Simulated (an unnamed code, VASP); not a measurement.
This is a calculation of TaC for VASP 6.6.1.

The input INCAR:

```
PREC = Accurate
ENCUT = 600
EDIFF = 1E-7
ISMEAR = -1
SIGMA = 0.05
LREAL = F
LASPH = T
NELM = 120
ALGO = Normal
ISIF = 3
LWAVE = F
LCHARG = F
GGA = B5
ALDAX = 1.0
AGGAX = 1.0
AGGAC = 1.0
ALDAC = 0.0
IVDW = 12
VDW_S6 = 1.0
VDW_S8 = 2.6996
VDW_A1 = 0.4298
VDW_A2 = 4.2359
IBRION = 2
NSW = 80
EDIFFG = -0.005
GGA_COMPAT = F
NELMIN = 4
```

Contents of KPOINTS:

```
Automatic mesh
0
Gamma
  10 10 10
```

POSCAR

```
TaC
1.0
    0.0000000000      2.2230000000      2.2230000000
    2.2230000000      0.0000000000      2.2230000000
    2.2230000000      2.2230000000      0.0000000000
Ta C
1 1
Direct
    0.0000000000      0.0000000000      0.0000000000
    0.5000000000      0.5000000000      0.5000000000
```

Potentials or basis: VASP PAW PBE potentials, release 64 (Ta_pv, C).

The run is started by

```bash
$ cat potpaw_PBE.64/Ta_pv/POTCAR potpaw_PBE.64/C/POTCAR > POTCAR
$ mpirun -np 1 vasp_std > vasp.out
```

Task: Translate it to the unnamed code. Potentials there: all-electron LAPW, scalar-relativistic.

Result: As run (the cutoff follows the program's own potentials):

Contents of input.yaml:

```yaml
crystal:
  lattice:
    - [0.0, 2.223, 2.223]
    - [2.223, 0.0, 2.223]
    - [2.223, 2.223, 0.0]
  atoms:
    - { symbol: Ta, position: [0.0, 0.0, 0.0] }
    - { symbol: C, position: [0.5, 0.5, 0.5] }
kpoints:
  mp_grid: { grid: [10, 10, 10] }
scf:
  occupations: { method: fermi_dirac, width: 0.05 }
hamiltonian:
  xc: blyp
  dispersion: d3bj
  pseudopotentials: { kind: all_electron, lapw: { basis_error: 0.001 } }
output:
  forces: true
  stress: true
relax:
  f_tol: 0.005
  max_steps: 60
  cell: {}
```

Potentials or basis: all-electron LAPW, scalar-relativistic.

Launch:

```bash
$ dft run input.yaml --threads 1 --pin off --max-ram 3072MiB --backend cpu --events-out ev --progress --plain --runs-dir out
```

Both were run:

|  | VASP | unnamed code | unnamed code less VASP |
| --- | --- | --- | --- |
| relaxed volume (Å³/atom) | 11.07 | 11.00 | -0.069 |
| relaxed cell length with the largest relative difference (Å) | 3.151 | 3.145 | -0.0065 |

VASP's potentials were made for PBE, not for BLYP. The unnamed code ran all-electron here, and VASP with PAW potentials.

Spin-orbit coupling is off throughout.

Cost of the runs:

- unnamed code: 24 s of wall time on 1 thread of an Arm Neoverse V1, started by `dft run input.yaml --threads 1 --pin off --max-ram 3072MiB --backend cpu --events-out ev --progress --plain --runs-dir out`.

Each time is that of a single run on a shared host, so it is rough. The unnamed code's time covers its whole relaxation, of 4 steps. The unnamed code was a development build. These times show the scale of the cost.
